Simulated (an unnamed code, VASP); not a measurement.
# Two plane-wave programs on Ta

```xyz
1
Lattice="-1.6277 1.6277 1.6277 1.6277 -1.6277 1.6277 1.6277 1.6277 -1.6277" Properties=species:S:1:pos:R:3 pbc="T T T"
Ta    0.0000    0.0000    0.0000
```

Alike in both runs: task single point; functional LDA; k mesh 7 × 7 × 7; occupations fermi-dirac, width 0.1 eV; no spin polarisation.

|  | VASP | unnamed code |
| --- | --- | --- |
| version | VASP 6.6.1 | unnamed code |
| potentials or method | VASP PAW LDA potentials, release 64 (Ta_pv), cutoff 520 eV | plane waves (420 eV) with PAW, scalar-relativistic |
| valence electrons in the cell | 11 | 13 |

|  | VASP | unnamed code | unnamed code less VASP |
| --- | --- | --- | --- |
| pressure (GPa) | 1.9 | 0.9 | -0.91 |

LDA's correlation is that of Perdew and Zunger in VASP and of Perdew and Wang (1992) in the unnamed code. VASP's potentials hold 11 valence electrons a cell and the unnamed code's 13, so a difference there can come from the potentials and not from the codes.

The k mesh is coarse, so the values compare programs but aren't converged. Spin-orbit coupling is off throughout.

Cost of the runs:

- unnamed code: 0.43 s of wall time on 2 threads of an Arm Neoverse V1, started by `dft run input.yaml --threads 2 --pin off --max-ram 5120MiB --backend cpu --events-out ev --progress --plain --runs-dir out`.

Each time is that of a single run on a host shared with other jobs, which can slow it. A run may also have computed things that aren't shown. The unnamed code was a development build. These times show the scale of the cost.
